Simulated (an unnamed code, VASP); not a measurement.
**Two plane-wave programs on W**

File INCAR:

```
PREC = Accurate ; ENCUT = 600
EDIFF = 1E-6 ; ISMEAR = -1
SIGMA = 0.15 ; LREAL = F
LASPH = T ; NELM = 60
ALGO = Fast ; ISIF = 3
LWAVE = F ; LCHARG = F
GGA = CA ; IBRION = 2
NSW = 80 ; EDIFFG = -0.001
```

Contents of KPOINTS:

```
Automatic mesh
0
Gamma
  16 16 16
```

The input POSCAR:

```
W
1.0
   -1.5674691545      1.5674691545      1.5674691545
    1.5674691545     -1.5674691545      1.5674691545
    1.5674691545      1.5674691545     -1.5674691545
W
1
Direct
    0.0000000000      0.0000000000      0.0000000000
```

Input for the unnamed code:

```yaml
crystal:
  lattice:
    - [-1.5674691545, 1.5674691545, 1.5674691545]
    - [1.5674691545, -1.5674691545, 1.5674691545]
    - [1.5674691545, 1.5674691545, -1.5674691545]
  atoms:
    - { symbol: W, position: [0.0, 0.0, 0.0] }
basis:
  ecutwfc: 420
kpoints:
  mp_grid: { grid: [16, 16, 16] }
hamiltonian:
  xc: lda
  pseudopotentials: { kind: paw, paw: { folder: soft_1 } }
scf:
  occupations: { method: fermi_dirac, width: 0.15 }
output:
  forces: true
  stress: true
  eigenvalues: true
  write_density: true
  write_potential: true
  elf: true
  volumetric_format: npy
relax:
  adjacent_minimum: "off"
  f_tol: 0.001
  max_steps: 60
  cell: { stress_tol: 0.01 }
```

Alike in both runs: task relaxation of cell and atoms; functional LDA; k mesh 16 × 16 × 16; occupations fermi-dirac, width 0.15 eV; no spin polarisation.

|  | VASP | unnamed code |
| --- | --- | --- |
| version | VASP 6.6.1 | unnamed code |
| potentials or method | VASP PAW LDA potentials, release 64 (W_sv), cutoff 600 eV | scalar-relativistic, plane waves, PAW |
| valence electrons in the cell | 14 | 14 |

|  | VASP | unnamed code | unnamed code less VASP |
| --- | --- | --- | --- |
| gap on the k mesh at the Fermi level, each at its own relaxed structure (eV) | none | none | - |
| relaxed volume (Å³/atom) | 15.50 | 15.41 | -0.087 |
| relaxed cell length with the largest relative difference (Å) | 2.720 | 2.715 | -0.0051 |

LDA's correlation is that of Perdew and Zunger in VASP and of Perdew and Wang (1992) in the unnamed code. A gap of «none» marks a metal or a gap that the smearing closes.

Neither program's run includes spin-orbit coupling.

Time and hardware:

|  | unnamed code | VASP |
| --- | --- | --- |
| wall time | 1.3 s | not given |
| run on | 4 threads | 1 core |
| processor | Intel Xeon 6975P-C (Granite Rapids) | Intel Xeon 6975P-C (Granite Rapids) |
| launch command | `dft run input.yaml --threads 4 --pin off --max-ram 10240MiB --backend cpu --events-out ev --progress --plain --runs-dir out` | `mpirun -np 1 vasp_std > vasp.out` |

Each time is that of a single run on a host shared with other jobs, which can slow it. The unnamed code's time covers its whole relaxation, of 4 steps. The unnamed code was a development build.
